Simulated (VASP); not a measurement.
# Hf2ZrTe6 (P-31m) in VASP: single point with PBE

Aim: the single point of Hf2ZrTe6 with PBE.

Program: VASP 6.6.1. These are calculated values, not measurements. Logs are shortened: lines on timing, memory, paths and dates and some standing lists are left out, and cuts for length are marked.

### Step 1. The cell of the first run

It takes space group P-31m (No. 162, trigonal). Conventional cell: a = 6.895 Å, b = 6.895 Å, c = 7.158 Å, α = 90.00°, β = 90.00°, γ = 120.00°. Zr (site symmetry -3m) has 6 Te at 2.92 Å within 3.8 Å. Within 3.8 Å of Hf (site symmetry 32) lie 6 Te at 2.90 Å. Te (site symmetry m) has 2 Hf at 2.90 Å and 1 Zr at 2.92 Å within 3.8 Å.

### Step 2. Single point, PBE

INCAR reads:

```
PREC = Accurate ; ENCUT = 520
EDIFF = 1E-7 ; ISMEAR = 0
SIGMA = 0.1 ; LREAL = F
LASPH = T ; NELM = 80
ALGO = Normal ; ISIF = 2
LWAVE = F ; LCHARG = T
GGA = PE ; LELF = T
LVHAR = T ; NBANDS = 44
```

KPOINTS reads:

```
Automatic mesh
0
Gamma
  6 6 6
```

POSCAR reads:

```
Hf2ZrTe6
1.0
    6.8949093881      0.0000000000      0.0000000000
   -3.4474546941      5.9711666869      0.0000000000
    0.0000000000      0.0000000000      7.1580498124
Zr Hf Te
1 2 6
Direct
    0.0000000000      0.0000000000      0.0000000000
    0.6666666667      0.3333333333      0.0000000000
    0.3333333333      0.6666666667      0.0000000000
    0.3354684161      0.3354684161      0.7516507334
    0.0000000000      0.6645315839      0.7516507334
    0.6645315839      0.0000000000      0.7516507334
    0.0000000000      0.3354684161      0.2483492666
    0.6645315839      0.6645315839      0.2483492666
    0.3354684161      0.0000000000      0.2483492666
```

Potentials or basis: VASP PAW PBE potentials, release 64 (Zr_sv, Hf_pv, Te).

Launch:

```bash
$ cat potpaw_PBE.64/Zr_sv/POTCAR potpaw_PBE.64/Hf_pv/POTCAR potpaw_PBE.64/Te/POTCAR > POTCAR
$ mpirun -np 1 vasp_std > vasp.out
```

OUTCAR:

```text
PREC = Accurate
   ENCUT = 520
   EDIFF = 1E-7
   ISMEAR = 0
   LREAL = F
   LASPH = T
   NELM = 80
   ISIF = 2
   GGA = PE

 ion  position               nearest neighbor table
   1  0.000  0.000  0.000-   4 2.92   8 2.92   6 2.92   9 2.92   5 2.92   7 2.92
   2  0.667  0.333  0.000-   7 2.90   6 2.90   5 2.90   9 2.90   4 2.90   8 2.90
   3  0.333  0.667  0.000-   5 2.90   9 2.90   7 2.90   6 2.90   8 2.90   4 2.90
   4  0.335  0.335  0.752-   2 2.90   3 2.90   1 2.92
   5  0.000  0.665  0.752-   3 2.90   2 2.90   1 2.92
   6  0.665  0.000  0.752-   2 2.90   3 2.90   1 2.92
   7  0.000  0.335  0.248-   2 2.90   3 2.90   1 2.92
   8  0.665  0.665  0.248-   3 2.90   2 2.90   1 2.92
   9  0.335  0.000  0.248-   3 2.90   2 2.90   1 2.92

  LATTYP: Found a hexagonal cell.
 ALAT       =     6.8949093881
 C/A-ratio  =     1.0381644500

  Lattice vectors:

 A1 = (   6.8949093881,   0.0000000000,   0.0000000000)
 A2 = (  -3.4474546941,   5.9711666869,   0.0000000000)
 A3 = (   0.0000000000,   0.0000000000,   7.1580498124)

Analysis of symmetry for initial positions (statically):
=====================================================================
 Subroutine PRICEL returns:
 Original cell was already a primitive cell.

 Routine SETGRP: Setting up the symmetry group for a
 hexagonal supercell.

 Subroutine GETGRP returns: Found 12 space group operations
 (whereof 12 operations were pure point group operations)
 out of a pool of 24 trial point group operations.

The static configuration has the point symmetry D_3d.

Analysis of symmetry for dynamics (positions and initial velocities):
=====================================================================
 Subroutine PRICEL returns:
 Original cell was already a primitive cell.

 Routine SETGRP: Setting up the symmetry group for a
 hexagonal supercell.

 Subroutine GETGRP returns: Found 12 space group operations
 (whereof 12 operations were pure point group operations)
 out of a pool of 24 trial point group operations.

The dynamic configuration has the point symmetry D_3d.

 Subroutine INISYM returns: Found 12 space group operations
 (whereof 12 operations are pure point group operations),
 and found     1 'primitive' translations

----------------------------------------------------------------------------------------

                                     Primitive cell

  volume of cell :     294.7016

  direct lattice vectors                    reciprocal lattice vectors
     6.894909388  0.000000000  0.000000000     0.145034538  0.083735730  0.000000000
    -3.447454694  5.971166687  0.000000000     0.000000000  0.167471460  0.000000000
     0.000000000  0.000000000  7.158049812     0.000000000  0.000000000  0.139702856

  length of vectors
     6.894909388  6.894909388  7.158049812     0.167471460  0.167471460  0.139702856

  position of ions in fractional coordinates (direct lattice)
     0.000000000  0.000000000  0.000000000
     0.666666667  0.333333333  0.000000000
     0.333333333  0.666666667  0.000000000
     0.335468416  0.335468416  0.751650733
     0.000000000  0.664531584  0.751650733
     0.664531584  0.000000000  0.751650733
     0.000000000  0.335468416  0.248349267
     0.664531584  0.664531584  0.248349267
     0.335468416  0.000000000  0.248349267

  ion indices of the primitive-cell ions
   primitive index   ion index
                 1           1
                 2           2
                 3           3
                 4           4
                 5           5
                 6           6
                 7           7
                 8           8
                 9           9

----------------------------------------------------------------------------------------

 KPOINTS: Automatic mesh

Automatic generation of k-mesh.
 Grid dimensions read from file:
 generate k-points for:    6    6    6

 Generating k-lattice:

  Cartesian coordinates                     Fractional coordinates (reciprocal lattice)
     0.024172423  0.013955955  0.000000000     0.166666667  0.000000000  0.000000000
     0.000000000  0.027911910  0.000000000     0.000000000  0.166666667  0.000000000
     0.000000000  0.000000000  0.023283809     0.000000000  0.000000000  0.166666667

  Length of vectors
     0.027911910  0.027911910  0.023283809

  Shift w.r.t. Gamma in fractional coordinates (k-lattice)
     0.000000000  0.000000000  0.000000000

 Subroutine IBZKPT returns following result:
 ===========================================

 Found     34 irreducible k-points:

 Following reciprocal coordinates:
            Coordinates               Weight
  0.000000  0.000000  0.000000      1.000000
  0.166667  0.000000  0.000000      6.000000
  0.333333 -0.000000  0.000000      6.000000
  0.500000  0.000000  0.000000      3.000000
  0.166667  0.166667  0.000000      6.000000
  0.333333  0.166667  0.000000     12.000000
[... 16 lines left out ...]
 -0.166667  0.333333  0.333333      6.000000
  0.333333  0.166667  0.333333     12.000000
 [... further k-points ...]
   k-points           NKPTS =     34   k-points in BZ     NKDIM =     34   number of bands    NBANDS=     44
   number of dos      NEDOS =    301   number of ions     NIONS =      9
   total plane-waves  NPLWV = 157464
   dimension x,y,z NGX =    54 NGY =   54 NGZ =   54
   dimension x,y,z NGXF=   108 NGYF=  108 NGZF=  108
   ions per type =               1   2   6
   NGX,Y,Z   is equivalent  to a cutoff of  13.02, 13.02, 12.54 a.u.
   NGXF,Y,Z  is equivalent  to a cutoff of  26.04, 26.04, 25.08 a.u.
 SYSTEM =  unknown system
   PREC   = accura    normal or accurate (medium, high low for compatibility)
   ISTART =      0    job   : 0-new  1-cont  2-samecut
   ICHARG =      2    charge: 1-file 2-atom 10-const
   ISPIN  =      1    spin polarized calculation?
   LNONCOLLINEAR =      F non collinear calculations
   LSORBIT =      F    spin-orbit coupling
   LASPH  =      T    aspherical Exc in radial PAW
   ENCUT  =  520.0 eV  38.22 Ry    6.18 a.u.  12.82 12.82 13.31*2*pi/ulx,y,z
   NELM   =     80;   NELMIN=  2; NELMDL= -5     # of ELM steps
   EDIFF  = 0.1E-06   stopping-criterion for ELM
   LREAL  =      F    real-space projection
   EDIFFG = 0.1E-05   stopping-criterion for IOM
   NSW    =      0    number of steps for IOM
   IBRION =     -1    ionic relax: 0-MD 1-quasi-New 2-CG
   NFREE  =      0    steps in history (QN), initial steepest desc. (CG)
   ISIF   =      2    stress and relaxation
   ISYM   =      2    0-nonsym 1-usesym 2-fastsym
   POTIM  = 0.5000    time-step for ionic-motion
   TEBEG  =    0.0;   TEEND  =   0.0 temperature during run
   PSTRESS=    0.0 pullay stress
   NELECT =      68.0000    total number of electrons
   NUPDOWN=      -1.0000    fix difference up-down
   EMIN   =  10.00;   EMAX   =-10.00  energy-range for DOS
   EFERMI =   0.00;   METHOD = LEGACY
   ISMEAR =     0;   SIGMA  =   0.10  broadening in eV -4-tet -1-fermi 0-gaus
   EFERMI_NEDOS =   21; number of points for ismear=-14 and -15
   IALGO  =     38    algorithm
   IMIX   =      4    mixing-type and parameters
     AMIX     =   0.40;   BMIX     =  1.00
     AMIX_MAG =   1.60;   BMIX_MAG =  1.00
  volume/ion in A,a.u.               =      32.74       220.97
  Fermi-wavevector in a.u.,A,eV,Ry     =   1.004115  1.897503 13.718044  1.008248
  Thomas-Fermi vector in A             =   2.136711
   LORBIT       =      0    0 simple, 1 ext, 2 COOP (PROOUT), +10 PAW based schemes
   GGA     = PE    functional components
   LHFCALC =     F    Hartree Fock is set to
   AEXX    =    0.0000 exact exchange contribution
   IVDW    =     0    specifies the selected vdW correction
   LEPSILON=     F    determine dielectric tensor
   LRPA    =     F    only Hartree local field effects (RPA)
 non-spin polarized calculation
 Gauss-broadening in eV      SIGMA  =   0.10
  energy-cutoff  :      520.00
  volume of cell :      294.70
 maximum number of plane-waves:      7992
 NGX is ok and might be reduce to    54
   NGX = 25   NGY = 25   NGZ = 27

 number of electron      68.0000001 magnetization

 Free energy of the ion-electron system (eV)
  ---------------------------------------------------
  ext. energy  EPLUGINS =         0.00000000
  ---------------------------------------------------
  free energy    TOTEN  =       -54.87116381 eV

  energy without entropy =      -54.86351897  energy(sigma->0) =      -54.86734139

 E-fermi :   4.9581     XC(G=0):  -9.1029

 val. band max:        4.9141846096   @ k =   0.5000   0.0000   0.3333
 cond. band min:       4.9803844315   @ k =  -0.3333  -0.3333   0.3333
 fundamental gap:      0.0661998219
 Fermi energy:         4.9580588291

 k-point     1 :       0.0000    0.0000    0.0000
  band No.  band energies     occupation
      1     -44.7974      2.00000
      2     -26.6709      2.00000
      3     -26.6709      2.00000
      4     -26.6418      2.00000
      5     -26.6418      2.00000
      6     -26.6127      2.00000
[... 36 lines left out ...]
     43       7.2796      0.00000
     44       8.1023      0.00000

 k-point     2 :       0.1667    0.0000    0.0000
  band No.  band energies     occupation
      1     -44.7974      2.00000
      2     -26.6716      2.00000
      3     -26.6695      2.00000
      4     -26.6432      2.00000
      5     -26.6412      2.00000
      6     -26.6121      2.00000
[... 36 lines left out ...]
     43       7.2906      0.00000
     44       7.9820      0.00000

 k-point     3 :       0.3333   -0.0000    0.0000
  band No.  band energies     occupation
      1     -44.7974      2.00000
      2     -26.6729      2.00000
      3     -26.6660      2.00000
      4     -26.6467      2.00000
      5     -26.6399      2.00000
      6     -26.6104      2.00000
[... 976 lines left out ...]
     43       7.3979      0.00000
     44       8.0384      0.00000

 k-point    24 :       0.3333    0.1667    0.3333
  band No.  band energies     occupation
      1     -44.7974      2.00000
      2     -26.6739      2.00000
      3     -26.6624      2.00000
      4     -26.6504      2.00000
      5     -26.6388      2.00000
      6     -26.6091      2.00000
[... 36 lines left out ...]
     43       7.3948      0.00000
     44       8.2047      0.00000

 [... further k-points ...]
[... 5 lines left out ...]
  --------------------------------------------------------------------------------------
  -------------------------------------------------------------------------------------
  Total       -0.2050665     -0.2050665     -0.1694146      0.0000000      0.0000000      0.0000000
  in kB       -1.1148665     -1.1148665     -0.9210407      0.0000000      0.0000000      0.0000000
  external PRESSURE =      -1.0502579 kB  Pullay stress =       0.0000000 kB

 VOLUME and BASIS-vectors are now :
 -----------------------------------------------------------------------------
  energy-cutoff  :      520.00
  volume of cell :      294.70
      direct lattice vectors                 reciprocal lattice vectors
     6.894909388  0.000000000  0.000000000     0.145034538  0.083735730  0.000000000
    -3.447454694  5.971166687  0.000000000     0.000000000  0.167471460  0.000000000
     0.000000000  0.000000000  7.158049812     0.000000000  0.000000000  0.139702856

 POSITION                                       TOTAL-FORCE (eV/Angst)
 -----------------------------------------------------------------------------------
      0.00000      0.00000      0.00000         0.000000      0.000000      0.000000
      3.44745      1.99039      0.00000         0.000000      0.000000      0.000000
     -0.00000      3.98078      0.00000         0.000000      0.000000      0.000000
      1.15651      2.00314      5.38035         0.008263      0.014311      0.012683
     -2.29094      3.96803      5.38035         0.008263     -0.014311      0.012683
      4.58189      0.00000      5.38035        -0.016525      0.000000      0.012683
     -1.15651      2.00314      1.77770        -0.008263      0.014311     -0.012683
      2.29094      3.96803      1.77770        -0.008263     -0.014311     -0.012683
      2.31302      0.00000      1.77770         0.016525     -0.000000     -0.012683
 -----------------------------------------------------------------------------------
    total drift:                               -0.000000      0.000000     -0.000000

  FREE ENERGIE OF THE ION-ELECTRON SYSTEM (eV)
  ---------------------------------------------------
  free  energy   TOTEN  =       -54.8711638116 eV

  energy  without entropy=      -54.8635189740  energy(sigma->0) =      -54.86734139
```

It took 12 min on 1 thread of Intel Xeon 6975P-C, shared host; peak memory 0.68 GiB.

Results:

| Item | Value |
| --- | --- |
| Free energy | -54.8712 eV |
| Pressure | -0.1 GPa |
| Largest force | 0.021 eV/Å |
| Band gap on the k mesh | zero (band 34 reaches 5.35 eV, above the bottom of band 35 at 4.83 eV) |

Forces on the atoms (eV/Å):
```
Zr   0.000  0.000  0.000
Hf   0.000  0.000  0.000
Hf   0.000  0.000  0.000
Te   0.008  0.014  0.013
Te   0.008 -0.014  0.013
Te  -0.017  0.000  0.013
Te  -0.008  0.014 -0.013
Te  -0.008 -0.014 -0.013
Te   0.017  0.000 -0.013
```

Levels at points of the mesh, in eV from the Fermi level:
| k point | band 30 | band 31 | band 32 | band 33 | band 34 | band 35 | band 36 | band 37 | band 38 | band 39 |
| --- | --- | --- | --- | --- | --- | --- | --- | --- | --- | --- |
| (0.00, 0.00, 0.00) | -2.05 | -2.05 | -0.31 | 0.39 | 0.39 | 0.71 | 0.82 | 0.82 | 1.47 | 1.51 |
| (0.50, 0.00, 0.00) | -1.67 | -1.66 | -1.12 | -0.87 | -0.82 | 0.09 | 0.74 | 0.94 | 1.53 | 1.78 |
| (0.00, 0.00, 0.50) | -2.00 | -1.99 | -1.99 | 0.28 | 0.28 | 0.81 | 0.81 | 1.12 | 1.58 | 1.62 |
| (0.50, 0.00, 0.50) | -1.71 | -1.33 | -1.29 | -1.21 | -0.90 | -0.13 | 0.96 | 1.18 | 1.22 | 1.45 |

Caveat: spin-orbit coupling is left out, which moves the levels of the heavy elements; this functional lacks dispersion, which binds the layers, so the pressure and a relaxed spacing across them are unreliable.
